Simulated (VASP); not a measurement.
# SnO (P4/nmm) in VASP: further runs, part 2 of 2

VASP 6.6.1. Earlier steps stand in the parts before.

## (3) Single point, revPBE+D3(BJ)

This run uses another cell than the first one, of 16.70 Å³/atom.

The input, INCAR:

```
SYSTEM = SnO
PREC     = Accurate       ! precision mode
ENCUT    = 520            ! plane-wave cutoff, eV
EDIFF    = 1E-7           ! SCF threshold, eV
ISMEAR   = -1             ! smearing method
SIGMA    = 0.05           ! smearing width, eV
LREAL    = .FALSE.        ! projectors in reciprocal space
LASPH    = .TRUE.         ! aspherical terms in the spheres
NELM     = 60             ! most SCF steps
ALGO     = Normal         ! electronic algorithm
ISIF     = 2              ! what is computed and relaxed
LWAVE    = .FALSE.        ! write WAVECAR
LCHARG   = .FALSE.        ! write CHGCAR
GGA      = RE             ! functional
IVDW     = 12             ! dispersion correction
NBANDS   = 28             ! bands
```

The input, KPOINTS:

```
regular mesh
0
G
  7 7 6
  0 0 0
```

The input, POSCAR:

```
SnO
1.0
    3.7358428604      0.0000000000      0.0000000000
    0.0000000000      3.7358428604      0.0000000000
    0.0000000000      0.0000000000      4.7871523832
Sn O
2 2
Direct
    0.5000000000      0.0000000000      0.7646261400
    0.0000000000      0.5000000000      0.2353738600
    0.0000000000      0.0000000000      0.0000000000
    0.5000000000      0.5000000000      0.0000000000
```

Potentials or basis: VASP PAW PBE potentials, release 64 (Sn_d, O).

The run is started by

```console
> cat potpaw_PBE.64/Sn_d/POTCAR potpaw_PBE.64/O/POTCAR > POTCAR
> mpirun -np 1 vasp_std > vasp.out
```

Wall time 33 s (1 thread of Intel Xeon 6975P-C (Granite Rapids), shared host); peak memory 0.21 GiB.

Results (log left out):

```yaml
Free_energy: -22.9573 eV
Pressure: 8.5 GPa
Largest_force: 1.605 eV/Å
Band_gap_on_the_k_mesh: 0.14 eV (least direct gap 2.04 eV)
Dispersion_energy_per_atom: -0.467 eV
```

Forces on the atoms (eV/Å):
```
Sn   0.000  0.000 -1.605
Sn   0.000  0.000  1.605
O    0.000  0.000  0.000
O    0.000  0.000  0.000
```

Stress tensor (GPa, compression positive):
```
9.49 0.00 0.00
0.00 9.49 0.00
0.00 0.00 6.52
```

Levels at points of the mesh, in eV from the valence-band top:
| k point | band 17 | band 18 | band 19 | band 20 | band 21 | band 22 | band 23 | band 24 |
| --- | --- | --- | --- | --- | --- | --- | --- | --- |
| (0.00, 0.00, 0.00) | -3.99 | -3.69 | -3.69 | 0.00 | 2.15 | 4.22 | 4.72 | 4.72 |
| (0.00, 0.00, 0.50) | -3.71 | -3.71 | -3.06 | -2.62 | 1.62 | 2.90 | 2.90 | 3.71 |

Caveat: the cell stands under pressure; semilocal functionals underestimate gaps, and a narrow one can read as zero; the PAW data sets were made with another functional, which shifts forces and pressure a little; spin-orbit coupling is left out, which moves the levels of the heavy elements. A k mesh can miss the band edges.

## (4) Single point, revPBE+D3(BJ)

This run uses another cell than the first one, of 17.06 Å³/atom.

The input, INCAR:

```
PREC = Accurate ; ENCUT = 520
EDIFF = 1E-7 ; ISMEAR = -1
SIGMA = 0.05 ; LREAL = False
LASPH = True ; NELM = 80
ALGO = Normal ; ISIF = 2
LWAVE = False ; LCHARG = False
GGA = RE ; IVDW = 12
NBANDS = 28
```

The input, KPOINTS:

```
regular mesh
0
Gamma
  7 7 6
```

The input, POSCAR:

```
SnO
1.0
    3.7621524798      0.0000000000      0.0000000000
    0.0000000000      3.7621524798      0.0000000000
    0.0000000000      0.0000000000      4.8208658347
Sn O
2 2
Direct
    0.5000000000      0.0000000000      0.7646261400
    0.0000000000      0.5000000000      0.2353738600
    0.0000000000      0.0000000000      0.0000000000
    0.5000000000      0.5000000000      0.0000000000
```

The run is started by

```console
> cat potpaw_PBE.64/Sn_d/POTCAR potpaw_PBE.64/O/POTCAR > POTCAR
> mpirun -np 1 vasp_std > vasp.out
```

It took 38 s on 1 thread of Intel Xeon 6975P-C (Granite Rapids), shared host; peak memory 0.22 GiB.

Results (log left out):

```
Free energy                : -23.0229 eV
Pressure                   : 6.0 GPa
Largest force              : 1.252 eV/Å
Band gap on the k mesh     : 0.22 eV (least direct gap 2.07 eV)
Dispersion energy per atom : -0.457 eV
```

Forces in eV/Å, atoms in the order of the input:
```
Sn   0.000  0.000 -1.252
Sn   0.000  0.000  1.252
O    0.000  0.000  0.000
O    0.000  0.000  0.000
```

Stress tensor (GPa, compression positive):
```
6.80 0.00 0.00
0.00 6.80 0.00
0.00 0.00 4.49
```

Levels at points of the mesh, in eV from the valence-band top:
```tsv
k point	band 18	band 19	band 20	band 21	band 22	band 23
(0.00, 0.00, 0.00)	-3.52	-3.52	0.00	2.11	4.25	4.73
(0.00, 0.00, 0.50)	-3.54	-3.11	-2.49	1.66	2.95	2.95
```

Caveat: the cell stands under pressure; semilocal functionals underestimate gaps, and a narrow one can read as zero; the PAW data sets were made with another functional, which shifts forces and pressure a little; spin-orbit coupling is left out, which moves the levels of the heavy elements. A k mesh can miss the band edges.

## (5) Single point, revPBE+D3(BJ)

This run uses another cell than the first one, of 17.41 Å³/atom.

The input, INCAR:

```
PREC     = Accurate       # precision mode
ENCUT    = 520            # plane-wave cutoff, eV
EDIFF    = 1E-6           # SCF threshold, eV
ISMEAR   = -1             # smearing method
SIGMA    = 0.05           # smearing width, eV
LREAL    = False          # projectors in reciprocal space
LASPH    = True           # aspherical terms in the spheres
NELM     = 60             # most SCF steps
ALGO     = Normal         # electronic algorithm
ISIF     = 2              # what is computed and relaxed
LWAVE    = False          # write WAVECAR
LCHARG   = False          # write CHGCAR
GGA      = RE             # functional
IVDW     = 12             # dispersion correction
NBANDS   = 28             # bands
```

KPOINTS is that of step 4.

The input, POSCAR:

```
SnO
1.0
    3.7880991788      0.0000000000      0.0000000000
    0.0000000000      3.7880991788      0.0000000000
    0.0000000000      0.0000000000      4.8541142359
Sn O
2 2
Direct
    0.5000000000      0.0000000000      0.7646261400
    0.0000000000      0.5000000000      0.2353738600
    0.0000000000      0.0000000000      0.0000000000
    0.5000000000      0.5000000000      0.0000000000
```

The run is started by

```console
> cat potpaw_PBE.64/Sn_d/POTCAR potpaw_PBE.64/O/POTCAR > POTCAR
> mpirun -np 1 vasp_std > vasp.out
```

Run time: 37 s. Hardware: 1 thread of Intel Xeon 6975P-C (Granite Rapids), shared host; peak memory 0.22 GiB.

It converged, with:

```yaml
Free_energy: -23.0677 eV
Pressure: 3.8 GPa
Largest_force: 0.926 eV/Å
Band_gap_on_the_k_mesh: 0.30 eV (least direct gap 2.08 eV)
Dispersion_energy_per_atom: -0.448 eV
```

Forces on the atoms (eV/Å):
```
Sn   0.000  0.000 -0.926
Sn   0.000  0.000  0.926
O    0.000  0.000  0.000
O    0.000  0.000  0.000
```

Stress tensor (GPa, compression positive):
```
4.39 0.00 0.00
0.00 4.39 0.00
0.00 0.00 2.67
```

Levels at points of the mesh, in eV from the valence-band top:
| k point | band 17 | band 18 | band 19 | band 20 | band 21 | band 22 | band 23 | band 24 |
| --- | --- | --- | --- | --- | --- | --- | --- | --- |
| (0.00, 0.00, 0.00) | -3.66 | -3.36 | -3.36 | 0.00 | 2.09 | 4.29 | 4.73 | 4.73 |
| (0.00, 0.00, 0.50) | -3.38 | -3.38 | -3.15 | -2.36 | 1.70 | 2.99 | 2.99 | 3.71 |

Caveat: the cell stands under pressure; semilocal functionals underestimate gaps, and a narrow one can read as zero; the PAW data sets were made with another functional, which shifts forces and pressure a little; spin-orbit coupling is left out, which moves the levels of the heavy elements. A k mesh can miss the band edges.

## (6) Single point, revPBE+D3(BJ)

The input, INCAR:

```
PREC = Accurate
ENCUT = 520
EDIFF = 1E-7
ISMEAR = -1
SIGMA = 0.05
LREAL = False
LASPH = True
NELM = 80
ALGO = Normal
ISIF = 2
LWAVE = False
LCHARG = False
GGA = RE
IVDW = 12
NBANDS = 28
```

The input, KPOINTS:

```
Automatic mesh
0
Gamma
  7 7 6
```

The input, POSCAR:

```
SnO
1.0
    3.8136952200      0.0000000000      0.0000000000
    0.0000000000      3.8136952200      0.0000000000
    0.0000000000      0.0000000000      4.8869133000
Sn O
2 2
Direct
    0.5000000000      0.0000000000      0.7646261400
    0.0000000000      0.5000000000      0.2353738600
    0.0000000000      0.0000000000      0.0000000000
    0.5000000000      0.5000000000      0.0000000000
```

Potentials or basis: VASP PAW PBE potentials, release 64 (Sn_d, O).

The run is started by

```console
> cat potpaw_PBE.64/Sn_d/POTCAR potpaw_PBE.64/O/POTCAR > POTCAR
> mpirun -np 1 vasp_std > vasp.out
```

It took 35 s on 1 thread of Intel Xeon 6975P-C (Granite Rapids), shared host; peak memory 0.22 GiB.

Results (log left out):

- Free energy: -23.0937 eV
- Pressure: 1.8 GPa
- Largest force: 0.626 eV/Å
- Band gap on the k mesh: 0.38 eV (least direct gap 2.06 eV)
- Dispersion energy per atom: -0.439 eV

Forces on the atoms (eV/Å):
```
Sn   0.000  0.000 -0.626
Sn   0.000  0.000  0.626
O    0.000  0.000  0.000
O    0.000  0.000  0.000
```

Stress tensor (GPa, compression positive):
```
2.20 0.00 0.00
0.00 2.20 0.00
0.00 0.00 1.02
```

Levels at points of the mesh, in eV from the valence-band top:
| k point | band 17 | band 18 | band 19 | band 20 | band 21 | band 22 | band 23 | band 24 |
| --- | --- | --- | --- | --- | --- | --- | --- | --- |
| (0.00, 0.00, 0.00) | -3.50 | -3.21 | -3.21 | 0.00 | 2.06 | 4.32 | 4.73 | 4.73 |
| (0.00, 0.00, 0.50) | -3.22 | -3.22 | -3.19 | -2.24 | 1.74 | 3.04 | 3.04 | 3.71 |

Caveat: semilocal functionals underestimate gaps, and a narrow one can read as zero; the PAW data sets were made with another functional, which shifts forces and pressure a little; spin-orbit coupling is left out, which moves the levels of the heavy elements.

## (7) Summary

| level | cell | k mesh | cutoff (eV) | smearing | gap on the mesh (eV) | pressure (GPa) | largest force (eV/Å) |
| --- | --- | --- | --- | --- | --- | --- | --- |
| PBE | a = 3.814, b = 3.814, c = 4.887 Å, 4 atoms | 4 × 4 × 4 | 600 | gaussian 0.01 eV | 0.16 | 3.8 | 0.45 |
| revPBE+D3(BJ) | a = 3.736, b = 3.736, c = 4.787 Å, 4 atoms | 7 × 7 × 6 | 520 | fermi-dirac 0.05 eV | 0.14 | 8.5 | 1.61 |
| revPBE+D3(BJ) | a = 3.762, b = 3.762, c = 4.821 Å, 4 atoms | 7 × 7 × 6 | 520 | fermi-dirac 0.05 eV | 0.22 | 6.0 | 1.25 |
| revPBE+D3(BJ) | a = 3.788, b = 3.788, c = 4.854 Å, 4 atoms | 7 × 7 × 6 | 520 | fermi-dirac 0.05 eV | 0.30 | 3.8 | 0.93 |
| revPBE+D3(BJ) | a = 3.814, b = 3.814, c = 4.887 Å, 4 atoms | 7 × 7 × 6 | 520 | fermi-dirac 0.05 eV | 0.38 | 1.8 | 0.63 |

Alike in all rows: task single point; potentials or basis VASP PAW PBE potentials, release 64 (Sn_d, O); no spin polarisation.

Caveats: semilocal functionals underestimate gaps, and a narrow one can read as zero; spin-orbit coupling is left out, which moves the levels of the heavy elements; the cell stands under pressure (at least some runs); the PAW data sets were made with another functional, which shifts forces and pressure a little (at least some runs).

Total energies depend on the potentials used, so only differences within one code and one set of settings carry meaning.
